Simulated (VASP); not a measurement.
A run of VASP 6.6.1:

POSCAR

```
Ca2C
1.0
    0.0000000000      3.1285803947      3.1285803947
    3.1285803947      0.0000000000      3.1285803947
    3.1285803947      3.1285803947      0.0000000000
C Ca
1 2
Direct
    0.0000000000      0.0000000000      0.0000000000
    0.2500000000      0.2500000000      0.2500000000
    0.7500000000      0.7500000000      0.7500000000
```

File INCAR.step1:

```
ALGO = Normal
EDIFF = 1E-5
ENCUT = 520
GGA = PE
ISIF = 2
ISMEAR = 0
LASPH = True
LCHARG = False
LREAL = False
LWAVE = True
NBANDS = 19
NELM = 60
PREC = Accurate
SIGMA = 0.01
```

Contents of INCAR.step2:

```
ALGO = Normal
EDIFF = 1E-6
ENCUT = 520
GGA = PE
HFSCREEN = 0.2079
ISIF = 2
ISMEAR = 0
ISTART = 1
LASPH = True
LCHARG = False
LHFCALC = True
LREAL = False
LWAVE = False
NBANDS = 19
NELM = 60
PREC = Accurate
PRECFOCK = Normal
SIGMA = 0.01
```

File KPOINTS:

```
k-points
0
Gamma
  4 4 4
```

Potentials or basis: VASP PAW PBE potentials, release 64 (C, Ca_sv).

Launch:

```bash
$ cat potpaw_PBE.64/C/POTCAR potpaw_PBE.64/Ca_sv/POTCAR > POTCAR
$ cp INCAR.step1 INCAR
$ mpirun -np 1 vasp_std > vasp.out
$ cp INCAR.step2 INCAR
$ mpirun -np 1 vasp_std > vasp.out
```

Hardware: 1 thread of Intel(R) Xeon(R) Platinum 8259CL CPU @ 2.50GHz (Skylake/Cascade Lake), with other jobs on the host.

Q: How long does it take, and how much memory?

A: Run time: 19 min on 1 thread of Intel(R) Xeon(R) Platinum 8259CL CPU @ 2.50GHz (Skylake/Cascade Lake), with other jobs on the host, peak memory 0.32 GiB. Counts: k points 8.
